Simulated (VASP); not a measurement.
Write the native input for VASP 6.6.1 that does the following.

```yaml
Task: single point
Functional: PBE
Potentials_or_basis: VASP PAW PBE potentials, release 64 (Pr_3, F), 4f in core
Cutoff: 600 eV
k_mesh: 6 × 6 × 6
Occupations: gaussian, width 0.1 eV
Spin: no spin polarisation
Dipole_correction: no
Further_INCAR_settings: ALGO = Normal; EDIFF = 1e-06; NBANDS = 22
```

The structure of Pr2F lies in POSCAR:

```
Pr2F
1.0
    4.8572332300      0.0000000000      0.0000000000
   -2.4286166100      4.2064873700      0.0000000000
    0.0000000000      0.0000000000      3.3890420500
Pr F
2 1
Direct
    0.3333333300      0.6666666700      0.5000000000
    0.6666666700      0.3333333300      0.5000000000
    0.0000000000      0.0000000000      0.5000000000
```

The cell was generated, and may not be a known phase.

These files were run (other wordings do the same):

INCAR

```
  PREC = Accurate
  ENCUT = 600
  EDIFF = 1E-6
  ISMEAR = 0
  SIGMA = 0.1
  LREAL = F
  LASPH = T
  NELM = 200
  ALGO = Normal
  ISIF = 2
  LWAVE = F
  LCHARG = T
  GGA = PE
  LELF = T
  LVHAR = T
  NBANDS = 22
  GGA_COMPAT = F
  LMAXMIX = 6
```

KPOINTS

```
regular mesh
0
Gamma
  6 6 6
```

Potentials or basis: VASP PAW PBE potentials, release 64 (Pr_3, F), 4f in core.

Run with:

```bash
$ cat potpaw_PBE.64/Pr_3/POTCAR potpaw_PBE.64/F/POTCAR > POTCAR
$ mpirun -np 1 vasp_std > vasp.out
```

It gave:

```json
{"Pressure": "6.4 GPa", "Band gap on the k mesh": "zero (an odd number of electrons rules out a gap without spin polarisation)"}
```

Caveat: the stress differs along the axes, from 1 to 9 GPa; spin-orbit coupling is left out, which moves the levels of the heavy elements; the 4f electrons are frozen in the core, so they carry no moment and show no levels; the run has no spin polarisation.

Run time: 23 s on 1 thread of AMD EPYC 9R45 96-Core Processor (Zen 5) (shared host), peak memory 0.19 GiB.
